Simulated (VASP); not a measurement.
# ZnC2 (I4/mmm) in VASP: a series of runs

ZnC2 is run at these levels: PBE; tasks: single point, relaxation of cell and atoms.

Everything below comes from runs of VASP 6.6.1. Logs are shortened: lines on timing, memory, paths and dates and some standing lists are left out, and cuts for length are marked.

**1. The cell of the first run**

The structure is tetragonal, space group I4/mmm (No. 139). The conventional cell has a = 4.071 Å, b = 4.071 Å, c = 5.042 Å, α = 90.00°, β = 90.00°, γ = 90.00°. Within 2.5 Å of Zn (site symmetry 4/mmm) lie 2 C at 1.90 Å. Within 1.7 Å of C (site symmetry 4mm) lie 1 C at 1.24 Å.

**2. Single point, PBE**

Contents of INCAR:

```
SYSTEM = ZnC2
PREC = Accurate ; ENCUT = 520
EDIFF = 1E-6 ; ISMEAR = 0
SIGMA = 0.01 ; LREAL = .False.
LASPH = .True. ; NELM = 80
ALGO = Normal ; ISIF = 2
LWAVE = .False. ; LCHARG = .True.
GGA = PE ; LELF = .True.
LVHAR = .True. ; NBANDS = 17
```

Contents of KPOINTS:

```
Automatic mesh
0
Gamma
  8 8 8
  0 0 0
```

Contents of POSCAR:

```
ZnC2
1.0
   -2.0354542469      2.0354542469      2.5210901672
    2.0354542469     -2.0354542469      2.5210901672
    2.0354542469      2.0354542469     -2.5210901672
Zn C
1 2
Direct
    0.0000000000      0.0000000000      0.0000000000
    0.6230429624      0.6230429624      0.0000000000
    0.3769570376      0.3769570376      0.0000000000
```

Potentials or basis: VASP PAW PBE potentials, release 64 (Zn, C).

On the command line:

```console
$ cat potpaw_PBE.64/Zn/POTCAR potpaw_PBE.64/C/POTCAR > POTCAR
$ mpirun -np 1 vasp_std > vasp.out
```

OUTCAR:

```text
SYSTEM = ZnC2
   PREC = Accurate
   ENCUT = 520
   EDIFF = 1E-6
   ISMEAR = 0
   LREAL = .False.
   LASPH = .True.
   NELM = 80
   ISIF = 2
   GGA = PE

 ion  position               nearest neighbor table
   1  0.000  0.000  0.000-   2 1.90   3 1.90
   2  0.623  0.623  0.000-   3 1.24   1 1.90
   3  0.377  0.377  0.000-   2 1.24   1 1.90

  LATTYP: Found a body centered tetragonal cell.
 ALAT       =     4.0709084938
 C/A-ratio  =     1.2385884728

  Lattice vectors:

 A1 = (  -2.0354542469,   2.0354542469,   2.5210901672)
 A2 = (   2.0354542469,  -2.0354542469,   2.5210901672)
 A3 = (   2.0354542469,   2.0354542469,  -2.5210901672)

Analysis of symmetry for initial positions (statically):
=====================================================================
 Subroutine PRICEL returns:
 Original cell was already a primitive cell.

 Routine SETGRP: Setting up the symmetry group for a
 body centered tetragonal supercell.

 Subroutine GETGRP returns: Found 16 space group operations
 (whereof 16 operations were pure point group operations)
 out of a pool of 16 trial point group operations.

The static configuration has the point symmetry D_4h.

Analysis of symmetry for dynamics (positions and initial velocities):
=====================================================================
 Subroutine PRICEL returns:
 Original cell was already a primitive cell.

 Routine SETGRP: Setting up the symmetry group for a
 body centered tetragonal supercell.

 Subroutine GETGRP returns: Found 16 space group operations
 (whereof 16 operations were pure point group operations)
 out of a pool of 16 trial point group operations.

The dynamic configuration has the point symmetry D_4h.

 Subroutine INISYM returns: Found 16 space group operations
 (whereof 16 operations are pure point group operations),
 and found     1 'primitive' translations

----------------------------------------------------------------------------------------

                                     Primitive cell

  volume of cell :      41.7803

  direct lattice vectors                    reciprocal lattice vectors
    -2.035454247  2.035454247  2.521090167     0.000000000  0.245645413  0.198326901
     2.035454247 -2.035454247  2.521090167     0.245645413  0.000000000  0.198326901
     2.035454247  2.035454247 -2.521090167     0.245645413  0.245645413  0.000000000

  length of vectors
     3.826492338  3.826492338  3.826492338     0.315713840  0.315713840  0.347395075

  position of ions in fractional coordinates (direct lattice)
     0.000000000  0.000000000  0.000000000
     0.623042962  0.623042962  0.000000000
     0.376957038  0.376957038  0.000000000

  ion indices of the primitive-cell ions
   primitive index   ion index
                 1           1
                 2           2
                 3           3

----------------------------------------------------------------------------------------

 KPOINTS: Automatic mesh

Automatic generation of k-mesh.
 Grid dimensions read from file:
 generate k-points for:    8    8    8

 Generating k-lattice:

  Cartesian coordinates                     Fractional coordinates (reciprocal lattice)
     0.000000000  0.030705677  0.024790863     0.125000000  0.000000000 -0.000000000
     0.030705677  0.000000000  0.024790863     0.000000000  0.125000000 -0.000000000
     0.030705677  0.030705677  0.000000000     0.000000000  0.000000000  0.125000000

  Length of vectors
     0.039464230  0.039464230  0.043424384

  Shift w.r.t. Gamma in fractional coordinates (k-lattice)
     0.000000000  0.000000000  0.000000000

 Subroutine IBZKPT returns following result:
 ===========================================

 Found     59 irreducible k-points:

 Following reciprocal coordinates:
            Coordinates               Weight
  0.000000  0.000000  0.000000      1.000000
  0.125000  0.000000  0.000000      8.000000
  0.250000  0.000000  0.000000      8.000000
  0.375000  0.000000 -0.000000      8.000000
  0.500000  0.000000  0.000000      4.000000
  0.125000  0.125000  0.000000      8.000000
[... 16 lines left out ...]
  0.250000  0.125000  0.125000     16.000000
  0.375000  0.125000  0.125000      8.000000
 [... further k-points ...]
   k-points           NKPTS =     59   k-points in BZ     NKDIM =     59   number of bands    NBANDS=     17
   number of dos      NEDOS =    301   number of ions     NIONS =      3
   total plane-waves  NPLWV =  21952
   dimension x,y,z NGX =    28 NGY =   28 NGZ =   28
   dimension x,y,z NGXF=    56 NGYF=   56 NGZF=   56
   ions per type =               1   2
   NGX,Y,Z   is equivalent  to a cutoff of  12.16, 12.16, 12.16 a.u.
   NGXF,Y,Z  is equivalent  to a cutoff of  24.33, 24.33, 24.33 a.u.
 SYSTEM =  ZnC2
   PREC   = accura    normal or accurate (medium, high low for compatibility)
   ISTART =      0    job   : 0-new  1-cont  2-samecut
   ICHARG =      2    charge: 1-file 2-atom 10-const
   ISPIN  =      1    spin polarized calculation?
   LNONCOLLINEAR =      F non collinear calculations
   LSORBIT =      F    spin-orbit coupling
   LASPH  =      T    aspherical Exc in radial PAW
   ENCUT  =  520.0 eV  38.22 Ry    6.18 a.u.   7.11  7.11  7.11*2*pi/ulx,y,z
   NELM   =     80;   NELMIN=  2; NELMDL= -5     # of ELM steps
   EDIFF  = 0.1E-05   stopping-criterion for ELM
   LREAL  =      F    real-space projection
   EDIFFG = 0.1E-04   stopping-criterion for IOM
   NSW    =      0    number of steps for IOM
   IBRION =     -1    ionic relax: 0-MD 1-quasi-New 2-CG
   NFREE  =      0    steps in history (QN), initial steepest desc. (CG)
   ISIF   =      2    stress and relaxation
   ISYM   =      2    0-nonsym 1-usesym 2-fastsym
   POTIM  = 0.5000    time-step for ionic-motion
   TEBEG  =    0.0;   TEEND  =   0.0 temperature during run
   PSTRESS=    0.0 pullay stress
   NELECT =      20.0000    total number of electrons
   NUPDOWN=      -1.0000    fix difference up-down
   EMIN   =  10.00;   EMAX   =-10.00  energy-range for DOS
   EFERMI =   0.00;   METHOD = LEGACY
   ISMEAR =     0;   SIGMA  =   0.01  broadening in eV -4-tet -1-fermi 0-gaus
   EFERMI_NEDOS =   21; number of points for ismear=-14 and -15
   IALGO  =     38    algorithm
   IMIX   =      4    mixing-type and parameters
     AMIX     =   0.40;   BMIX     =  1.00
     AMIX_MAG =   1.60;   BMIX_MAG =  1.00
  volume/ion in A,a.u.               =      13.93        93.98
  Fermi-wavevector in a.u.,A,eV,Ry     =   1.280642  2.420063 22.314159  1.640044
  Thomas-Fermi vector in A             =   2.413058
   LORBIT       =      0    0 simple, 1 ext, 2 COOP (PROOUT), +10 PAW based schemes
   GGA     = PE    functional components
   LHFCALC =     F    Hartree Fock is set to
   AEXX    =    0.0000 exact exchange contribution
   IVDW    =     0    specifies the selected vdW correction
   LEPSILON=     F    determine dielectric tensor
   LRPA    =     F    only Hartree local field effects (RPA)
 non-spin polarized calculation
 Gauss-broadening in eV      SIGMA  =   0.01
  energy-cutoff  :      520.00
  volume of cell :       41.78
 maximum number of plane-waves:      1143
   NGX = 15   NGY = 15   NGZ = 15

 number of electron      19.9999989 magnetization

 Free energy of the ion-electron system (eV)
  ---------------------------------------------------
  ext. energy  EPLUGINS =         0.00000000
  ---------------------------------------------------
  free energy    TOTEN  =       -16.82563576 eV

  energy without entropy =      -16.82563576  energy(sigma->0) =      -16.82563576

 E-fermi :   0.1992     XC(G=0):  -9.7380

 val. band max:        0.0770699176   @ k =  -0.2500   0.2500   0.2500
 cond. band min:       3.7086415574   @ k =   0.5000   0.0000   0.0000
 fundamental gap:      3.6315716397
 Fermi energy:         0.1991666618

 k-point     1 :       0.0000    0.0000    0.0000
  band No.  band energies     occupation
      1     -12.9883      2.00000
      2      -6.3773      2.00000
      3      -5.3577      2.00000
      4      -5.3577      2.00000
      5      -5.2428      2.00000
      6      -5.2183      2.00000
[... 9 lines left out ...]
     16      13.0145      0.00000
     17      13.2783      0.00000

 k-point     2 :       0.1250    0.0000    0.0000
  band No.  band energies     occupation
      1     -12.9064      2.00000
      2      -6.5251      2.00000
      3      -5.3707      2.00000
      4      -5.3600      2.00000
      5      -5.2456      2.00000
      6      -5.2187      2.00000
[... 9 lines left out ...]
     16      12.2764      0.00000
     17      14.0684      0.00000

 k-point     3 :       0.2500    0.0000    0.0000
  band No.  band energies     occupation
      1     -12.6941      2.00000
      2      -6.8875      2.00000
      3      -5.4131      2.00000
      4      -5.3952      2.00000
      5      -5.2217      2.00000
      6      -5.2151      2.00000
[... 9 lines left out ...]
     16      12.1383      0.00000
     17      14.8450      0.00000

 k-point     4 :       0.3750    0.0000   -0.0000
  band No.  band energies     occupation
      1     -12.4559      2.00000
      2      -7.2663      2.00000
      3      -5.4811      2.00000
      4      -5.4473      2.00000
      5      -5.2047      2.00000
      6      -5.1787      2.00000
[... 9 lines left out ...]
     16      12.3681      0.00000
     17      15.5601      0.00000

 k-point     5 :       0.5000    0.0000    0.0000
  band No.  band energies     occupation
      1     -12.3475      2.00000
      2      -7.4311      2.00000
      3      -5.5168      2.00000
      4      -5.4704      2.00000
      5      -5.1990      2.00000
      6      -5.1588      2.00000
[... 9 lines left out ...]
     16      12.5022      0.00000
     17      15.7129      0.00000

 k-point     6 :       0.1250    0.1250    0.0000
  band No.  band energies     occupation
      1     -12.7627      2.00000
      2      -6.8669      2.00000
      3      -5.3911      2.00000
      4      -5.3878      2.00000
      5      -5.2262      2.00000
      6      -5.2205      2.00000
[... 9 lines left out ...]
     16      11.8821      0.00000
     17      13.7729      0.00000

 k-point     7 :       0.2500    0.1250   -0.0000
  band No.  band energies     occupation
      1     -12.5368      2.00000
      2      -7.2154      2.00000
      3      -5.4472      2.00000
      4      -5.4178      2.00000
      5      -5.2142      2.00000
      6      -5.1914      2.00000
[... 9 lines left out ...]
     16      12.1902      0.00000
     17      14.5732      0.00000

 k-point     8 :       0.3750    0.1250    0.0000
  band No.  band energies     occupation
      1     -12.3582      2.00000
      2      -7.3998      2.00000
      3      -5.4916      2.00000
      4      -5.4482      2.00000
      5      -5.2028      2.00000
      6      -5.1656      2.00000
[... 9 lines left out ...]
     16      12.6164      0.00000
     17      15.1983      0.00000
[... 203 lines left out ...]
      1     -12.3870      2.00000
      2      -6.4853      2.00000
      3      -5.4367      2.00000
      4      -5.2389      2.00000
      5      -5.1835      2.00000
      6      -5.1725      2.00000
[... 9 lines left out ...]
     16      15.5632      0.00000
     17      16.2554      0.00000

 k-point    20 :      -0.3750    0.3750    0.0000
  band No.  band energies     occupation
      1     -12.4803      2.00000
      2      -6.2872      2.00000
      3      -5.4207      2.00000
      4      -5.2283      2.00000
      5      -5.2196      2.00000
      6      -5.1839      2.00000
[... 9 lines left out ...]
     16      15.1983      0.00000
     17      15.8651      0.00000

 k-point    21 :       0.5000    0.5000    0.0000
  band No.  band energies     occupation
      1     -12.3912      2.00000
      2      -6.2667      2.00000
      3      -5.4317      2.00000
      4      -5.1757      2.00000
      5      -5.1700      2.00000
      6      -5.1613      2.00000
[... 9 lines left out ...]
     16      15.0843      0.00000
     17      15.9828      0.00000

 k-point    22 :       0.1250    0.1250    0.1250
  band No.  band energies     occupation
      1     -12.5831      2.00000
      2      -6.8891      2.00000
      3      -5.4170      2.00000
      4      -5.4149      2.00000
      5      -5.2014      2.00000
      6      -5.1984      2.00000
[... 9 lines left out ...]
     16      13.9252      0.00000
     17      14.5458      0.00000

 k-point    23 :       0.2500    0.1250    0.1250
  band No.  band energies     occupation
      1     -12.3954      2.00000
      2      -7.2213      2.00000
      3      -5.4601      2.00000
      4      -5.4416      2.00000
      5      -5.1931      2.00000
      6      -5.1715      2.00000
[... 9 lines left out ...]
     16      14.0692      0.00000
     17      15.6652      0.00000

 k-point    24 :       0.3750    0.1250    0.1250
  band No.  band energies     occupation
      1     -12.3124      2.00000
      2      -7.3543      2.00000
      3      -5.4752      2.00000
      4      -5.4537      2.00000
      5      -5.1884      2.00000
      6      -5.1665      2.00000
[... 9 lines left out ...]
     16      14.0495      0.00000
     17      15.8940      0.00000

 [... further k-points ...]

------------------------ aborting loop because EDIFF is reached ----------------------------------------

  FORCE on cell =-STRESS in cart. coord.  units (eV):
  Direction    XX          YY          ZZ          XY          YZ          ZX
  --------------------------------------------------------------------------------------
  -------------------------------------------------------------------------------------
  Total        0.5168891      0.5168891      0.8347734      0.0000000      0.0000000      0.0000000
  in kB       19.8215165     19.8215165     32.0116541      0.0000000      0.0000000      0.0000000
  external PRESSURE =      23.8848957 kB  Pullay stress =       0.0000000 kB

 VOLUME and BASIS-vectors are now :
 -----------------------------------------------------------------------------
  energy-cutoff  :      520.00
  volume of cell :       41.78
      direct lattice vectors                 reciprocal lattice vectors
    -2.035454247  2.035454247  2.521090167     0.000000000  0.245645413  0.198326901
     2.035454247 -2.035454247  2.521090167     0.245645413  0.000000000  0.198326901
     2.035454247  2.035454247 -2.521090167     0.245645413  0.245645413  0.000000000

 POSITION                                       TOTAL-FORCE (eV/Angst)
 -----------------------------------------------------------------------------------
      0.00000      0.00000      0.00000        -0.000000     -0.000000      0.000000
      0.00000      0.00000      3.14149         0.000000      0.000000      0.052858
      0.00000      0.00000      1.90069        -0.000000     -0.000000     -0.052858
 -----------------------------------------------------------------------------------
    total drift:                               -0.000000     -0.000000     -0.000000

  FREE ENERGIE OF THE ION-ELECTRON SYSTEM (eV)
  ---------------------------------------------------
  free  energy   TOTEN  =       -16.8256357572 eV

  energy  without entropy=      -16.8256357572  energy(sigma->0) =      -16.82563576
```

Run time: 20 s. Hardware: 1 thread of AMD EPYC 9R45 (Zen 5), shared host; peak memory 0.15 GiB.

What came out:

* Free energy: -16.8256 eV
* Pressure: 2.4 GPa
* Largest force: 0.053 eV/Å
* Band gap on the k mesh: 3.63 eV, indirect (least direct gap 4.03 eV)

Forces on the atoms (eV/Å):
```
Zn   0.000  0.000  0.000
C    0.000  0.000  0.053
C    0.000  0.000 -0.053
```

**3. Relaxation of cell and atoms, PBE, target pressure 31 GPa, at which the enthalpy is minimised**

This run uses another cell than the first one, of 15.49 Å³/atom, 1.112 times its volume.

Contents of INCAR:

```
SYSTEM = ZnC2
  ALGO = Normal
  EDIFF = 1E-6
  EDIFFG = -0.001
  ENCUT = 600
  GGA = PE
  IBRION = 2
  ISIF = 3
  ISMEAR = 0
  LASPH = .True.
  LCHARG = .False.
  LREAL = .False.
  LWAVE = .False.
  NELM = 60
  NSW = 80
  PREC = Accurate
  PSTRESS = 310.0
  SIGMA = 0.01
```

Contents of KPOINTS:

```
k-points
0
Gamma
  8 8 8
  0 0 0
```

Contents of POSCAR:

```
ZnC2
1.0
   -2.1502781349      2.1502781349      2.5131542088
    2.1502781349     -2.1502781349      2.5131542088
    2.1502781349      2.1502781349     -2.5131542088
Zn C
1 2
Direct
    0.0000000000      0.0000000000      0.0000000000
    0.6233051663      0.6233051663      0.0000000000
    0.3766948337      0.3766948337      0.0000000000
```

Potentials or basis: VASP PAW PBE potentials, release 64 (Zn, C).

On the command line:

```console
$ cat potpaw_PBE.64/Zn/POTCAR potpaw_PBE.64/C/POTCAR > POTCAR
$ mpirun -np 1 vasp_std > vasp.out
```

It took 6.6 min on 1 thread of AMD EPYC 9R45 (Zen 5), shared host; peak memory 0.19 GiB.

It converged, with:

* Free energy: -15.9031 eV
* Relaxed volume: 9.61 Å³/atom
* Relaxed cell: a = 3.484 Å, b = 3.484 Å, c = 3.484 Å, α = 122.21°, β = 122.21°, γ = 86.21°
* Space group after relaxing (to 0.05 Å): I4/mmm (No. 139)
* Energy change on relaxing (the enthalpy is what falls): +316.6 meV/atom
* Ionic steps: 45
* Pressure after relaxing: 31.0 GPa
* Band gap on the k mesh: 1.17 eV, indirect (least direct gap 3.20 eV)

The path:
```tsv
step	energy change (eV)	largest force (eV/Å)	pressure (GPa)	volume (Å³)
1	0.0000	0.0411	0.24	46.48
3	0.6197	5.4495	29.10	38.42
5	0.9029	4.5801	31.02	34.23
7	1.1590	2.9228	38.66	28.43
9	1.0331	2.9560	40.70	28.76
11	0.8674	0.3562	29.03	29.29
13	0.8832	0.1360	30.28	29.20
15	0.8865	0.1300	29.85	29.18
17	0.9144	0.0487	29.84	29.02
19	0.9526	0.1025	30.72	28.82
21	0.9481	0.0127	30.79	28.85
23	0.9521	0.0076	31.05	28.83
25	0.9505	0.0226	30.94	28.83
27	0.9502	0.0058	31.05	28.84
29	0.9504	0.0091	31.04	28.83
31	0.9503	0.0052	31.04	28.83
33	0.9503	0.0033	31.03	28.84
35	0.9502	0.0015	31.01	28.84
37	0.9500	0.0003	31.01	28.84
39	0.9499	0.0021	31.05	28.84
41	0.9498	0.0028	31.03	28.84
43	0.9496	0.0011	30.97	28.84
45	0.9497	0.0004	31.00	28.84
```

Final structure:
```
Zn C
1.0
    -1.68347    1.68347    2.54389
     1.68347   -1.68347    2.54389
     1.68347    1.68347   -2.54389
Zn C
1 2
Direct
  0.00000 0.00000 0.00000
  0.62212 0.62212 0.00000
  0.37788 0.37788 0.00000
```

Levels at points of the mesh, in eV from the valence-band top:
```
           k point  band 8  band 9  band 10  band 11  band 12  band 13
(0.00, 0.00, 0.00)   -3.36   -2.01    -2.01     3.39     3.39     8.28
(0.50, 0.00, 0.00)   -4.49   -1.79    -1.23     3.40     3.64     7.08
(0.50, 0.50, 0.00)   -6.04   -3.77    -3.47     1.17     6.93     7.45
(0.50, 0.50, 0.50)   -4.53   -4.53    -1.98     3.78     6.83     7.31
```

Caveat: the cell is relaxed towards a set pressure, so the enthalpy falls and the energy may rise; the volume moved by over 15 % at a fixed basis, so the end points are rough. A k mesh can miss the band edges.
